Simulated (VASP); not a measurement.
# Ti (Fm-3m) in VASP: further runs

The runs below take Ti through single point, with LDA.

Everything below comes from runs of VASP 6.6.1. Logs are shortened: lines on timing, memory, paths and dates and some standing lists are left out, and cuts for length are marked.

### 1 The cell of the first run

It takes space group Fm-3m (No. 225, cubic). Conventional cell: a = 4.001 Å, b = 4.001 Å, c = 4.001 Å, α = 90.00°, β = 90.00°, γ = 90.00°. Within 3.7 Å of Ti (site symmetry m-3m) lie 12 Ti at 2.83 Å.

This isn't the form of Ti at room conditions, which is hcp.

### 2 Single point, LDA

The input, INCAR:

```
PREC     = Accurate       # precision mode
ENCUT    = 500            # plane-wave cutoff, eV
EDIFF    = 1E-6           # SCF threshold, eV
ISMEAR   = 0              # smearing method
SIGMA    = 0.1            # smearing width, eV
LREAL    = F              # projectors in reciprocal space
LASPH    = T              # aspherical terms in the spheres
NELM     = 120            # most SCF steps
ALGO     = Normal         # electronic algorithm
ISIF     = 2              # what is computed and relaxed
LWAVE    = F              # write WAVECAR
LCHARG   = F              # write CHGCAR
GGA      = CA             # functional
NBANDS   = 12             # bands
GGA_COMPAT= F
```

The input, KPOINTS:

```
Automatic mesh
0
Gamma
  18 18 18
```

The input, POSCAR:

```
Ti
1.0
    0.0000000000      2.0006578773      2.0006578773
    2.0006578773      0.0000000000      2.0006578773
    2.0006578773      2.0006578773      0.0000000000
Ti
1
Direct
    0.0000000000      0.0000000000      0.0000000000
```

Potentials or basis: VASP PAW LDA potentials, release 64 (Ti_sv).

Started as:

```console
$ cat potpaw_LDA.64/Ti_sv/POTCAR > POTCAR
$ mpirun -np 1 vasp_std > vasp.out
```

OUTCAR:

```text
PREC = Accurate
   ENCUT = 500
   EDIFF = 1E-6
   ISMEAR = 0
   LREAL = F
   LASPH = T
   NELM = 120
   ISIF = 2
   GGA = CA

 ion  position               nearest neighbor table
   1  0.000  0.000  0.000-

  LATTYP: Found a face centered cubic cell.
 ALAT       =     4.0013157546

  Lattice vectors:

 A1 = (   0.0000000000,   2.0006578773,   2.0006578773)
 A2 = (   2.0006578773,   0.0000000000,   2.0006578773)
 A3 = (   2.0006578773,   2.0006578773,   0.0000000000)

Analysis of symmetry for initial positions (statically):
=====================================================================
 Subroutine PRICEL returns:
 Original cell was already a primitive cell.

 Routine SETGRP: Setting up the symmetry group for a
 face centered cubic supercell.

 Subroutine GETGRP returns: Found 48 space group operations
 (whereof 48 operations were pure point group operations)
 out of a pool of 48 trial point group operations.

The static configuration has the point symmetry O_h .

Analysis of symmetry for dynamics (positions and initial velocities):
=====================================================================
 Subroutine PRICEL returns:
 Original cell was already a primitive cell.

 Routine SETGRP: Setting up the symmetry group for a
 face centered cubic supercell.

 Subroutine GETGRP returns: Found 48 space group operations
 (whereof 48 operations were pure point group operations)
 out of a pool of 48 trial point group operations.

The dynamic configuration has the point symmetry O_h .

 Subroutine INISYM returns: Found 48 space group operations
 (whereof 48 operations are pure point group operations),
 and found     1 'primitive' translations

----------------------------------------------------------------------------------------

                                     Primitive cell

  volume of cell :      16.0158

  direct lattice vectors                    reciprocal lattice vectors
     0.000000000  2.000657877  2.000657877    -0.249917792  0.249917792  0.249917792
     2.000657877  0.000000000  2.000657877     0.249917792 -0.249917792  0.249917792
     2.000657877  2.000657877  0.000000000     0.249917792  0.249917792 -0.249917792

  length of vectors
     2.829357504  2.829357504  2.829357504     0.432870314  0.432870314  0.432870314

  position of ions in fractional coordinates (direct lattice)
     0.000000000  0.000000000  0.000000000

  ion indices of the primitive-cell ions
[... 81 lines left out ...]
   ISYM   =      2    0-nonsym 1-usesym 2-fastsym
   POTIM  = 0.5000    time-step for ionic-motion
   TEBEG  =    0.0;   TEEND  =   0.0 temperature during run
   PSTRESS=    0.0 pullay stress
   NELECT =      12.0000    total number of electrons
   NUPDOWN=      -1.0000    fix difference up-down
   EMIN   =  10.00;   EMAX   =-10.00  energy-range for DOS
   EFERMI =   0.00;   METHOD = LEGACY
   ISMEAR =     0;   SIGMA  =   0.10  broadening in eV -4-tet -1-fermi 0-gaus
   EFERMI_NEDOS =   21; number of points for ismear=-14 and -15
   IALGO  =     38    algorithm
   IMIX   =      4    mixing-type and parameters
     AMIX     =   0.40;   BMIX     =  1.00
     AMIX_MAG =   1.60;   BMIX_MAG =  1.00
  volume/ion in A,a.u.               =      16.02       108.08
  Fermi-wavevector in a.u.,A,eV,Ry     =   1.486914  2.809859 30.081287  2.210912
  Thomas-Fermi vector in A             =   2.600140
   LORBIT       =      0    0 simple, 1 ext, 2 COOP (PROOUT), +10 PAW based schemes
   GGA     = CA    functional components
   LHFCALC =     F    Hartree Fock is set to
   AEXX    =    0.0000 exact exchange contribution
   IVDW    =     0    specifies the selected vdW correction
   LEPSILON=     F    determine dielectric tensor
   LRPA    =     F    only Hartree local field effects (RPA)
 non-spin polarized calculation
 Gauss-broadening in eV      SIGMA  =   0.10
  energy-cutoff  :      500.00
  volume of cell :       16.02
 maximum number of plane-waves:       419
 NGX is ok and might be reduce to    24

 number of electron      11.9999999 magnetization

 Free energy of the ion-electron system (eV)
  ---------------------------------------------------
  ext. energy  EPLUGINS =         0.00000000
  ---------------------------------------------------
  free energy    TOTEN  =        -8.50341788 eV

  energy without entropy =       -8.49551214  energy(sigma->0) =       -8.49946501

 E-fermi :   8.8780     XC(G=0): -12.1773

 val. band max:        8.8709307388   @ k =   0.5000   0.3333   0.1667
 cond. band min:       8.8802760361   @ k =   0.2778   0.0000   0.0000
 fundamental gap:      0.0093452973
 Fermi energy:         8.8779936065

 k-point     1 :       0.0000    0.0000    0.0000
  band No.  band energies     occupation
      1     -47.0197      2.00000
      2     -23.1377      2.00000
      3     -23.1377      2.00000
      4     -23.1377      2.00000
      5       2.6779      2.00000
      6       9.7639      0.00000
      7       9.7639      0.00000
      8       9.7639      0.00000
      9      11.5606      0.00000
     10      11.5606      0.00000
     11      24.6679      0.00000
     12      29.4630      0.00000
[... 331 lines left out ...]
 k-point    24 :      -0.2222    0.0556    0.0000
  band No.  band energies     occupation
      1     -46.9324      2.00000
      2     -23.5724      2.00000
      3     -23.2205      2.00000
      4     -23.1818      2.00000
      5       4.5398      2.00000
      6       8.9014      0.74045
      7      10.0135      0.00000
      8      10.1211      0.00000
      9      11.3459      0.00000
     10      11.8913      0.00000
     11      23.0494      0.00000
     12      25.5450      0.00000

 [... further k-points ...]

------------------------ aborting loop because EDIFF is reached ----------------------------------------

  FORCE on cell =-STRESS in cart. coord.  units (eV):
  Direction    XX          YY          ZZ          XY          YZ          ZX
  --------------------------------------------------------------------------------------
  -------------------------------------------------------------------------------------
  Total       -0.0235424     -0.0235424     -0.0235424     -0.0000000     -0.0000000      0.0000000
  in kB       -2.3551172     -2.3551172     -2.3551172     -0.0000000     -0.0000000      0.0000000
  external PRESSURE =      -2.3551172 kB  Pullay stress =       0.0000000 kB

 VOLUME and BASIS-vectors are now :
 -----------------------------------------------------------------------------
  energy-cutoff  :      500.00
  volume of cell :       16.02
      direct lattice vectors                 reciprocal lattice vectors
     0.000000000  2.000657877  2.000657877    -0.249917792  0.249917792  0.249917792
     2.000657877  0.000000000  2.000657877     0.249917792 -0.249917792  0.249917792
     2.000657877  2.000657877  0.000000000     0.249917792  0.249917792 -0.249917792

 POSITION                                       TOTAL-FORCE (eV/Angst)
 -----------------------------------------------------------------------------------
      0.00000      0.00000      0.00000         0.000000     -0.000000      0.000000
 -----------------------------------------------------------------------------------
    total drift:                               -0.000000      0.000000     -0.000000

  FREE ENERGIE OF THE ION-ELECTRON SYSTEM (eV)
  ---------------------------------------------------
  free  energy   TOTEN  =        -8.5034178823 eV

  energy  without entropy=       -8.4955121360  energy(sigma->0) =       -8.49946501
```

Run time: 20 s. Hardware: 1 thread of Intel Xeon (Emerald Rapids), shared host; peak memory 0.15 GiB.

Results:

```
Free energy            : -8.5034 eV
Pressure               : -0.2 GPa
Band gap on the k mesh : zero (bands 6 and 7 overlap by 1.39 eV)
```

### 3 Single point, LDA

This run uses another cell than the first one, of 16.73 Å³/atom.

The input, INCAR:

```
ALGO     = Normal         # electronic algorithm
EDIFF    = 1E-6           # SCF threshold, eV
ENCUT    = 500            # plane-wave cutoff, eV
GGA      = CA             # functional
GGA_COMPAT= F            
ISIF     = 2              # what is computed and relaxed
ISMEAR   = 0              # smearing method
LASPH    = T              # aspherical terms in the spheres
LCHARG   = F              # write CHGCAR
LREAL    = F              # projectors in reciprocal space
LWAVE    = F              # write WAVECAR
NBANDS   = 12             # bands
NELM     = 120            # most SCF steps
PREC     = Accurate       # precision mode
SIGMA    = 0.1            # smearing width, eV
```

The input, KPOINTS:

```
k-points
0
Gamma
  8 8 8
```

The input, POSCAR:

```
Ti
1.0
    0.0000000000      2.0300000000      2.0300000000
    2.0300000000      0.0000000000      2.0300000000
    2.0300000000      2.0300000000      0.0000000000
Ti
1
Direct
    0.0000000000      0.0000000000      0.0000000000
```

Potentials or basis: VASP PAW LDA potentials, release 64 (Ti_sv).

Started as:

```console
$ cat potpaw_LDA.64/Ti_sv/POTCAR > POTCAR
$ mpirun -np 1 vasp_std > vasp.out
```

Run time: 4.5 s. Hardware: 1 thread of Intel Xeon (Emerald Rapids), shared host; peak memory 0.13 GiB.

It converged, with:

| Property | Result |
| --- | --- |
| Free energy | -8.4862 eV |
| Pressure | -5.2 GPa |
| Band gap on the k mesh | zero (bands 6 and 7 overlap by 1.25 eV) |

Levels at points of the mesh, in eV from the Fermi level:
```
           k point  band 2  band 3  band 4  band 5  band 6  band 7  band 8  band 9  band 10  band 11
(0.00, 0.00, 0.00)  -32.17  -32.17  -32.17   -6.13    0.84    0.84    0.84    2.53     2.53    15.52
(0.50, 0.00, 0.00)  -32.95  -32.27  -32.27   -2.70    0.70    0.70    0.81    3.69     3.69     8.55
(0.50, 0.50, 0.00)  -32.90  -32.44  -32.44   -2.74   -1.86    3.06    3.66    3.99     3.99    10.99
```

Caveat: the cell stands under tension.

The gap in the log of VASP goes by the Fermi energy; the results here count the filled bands.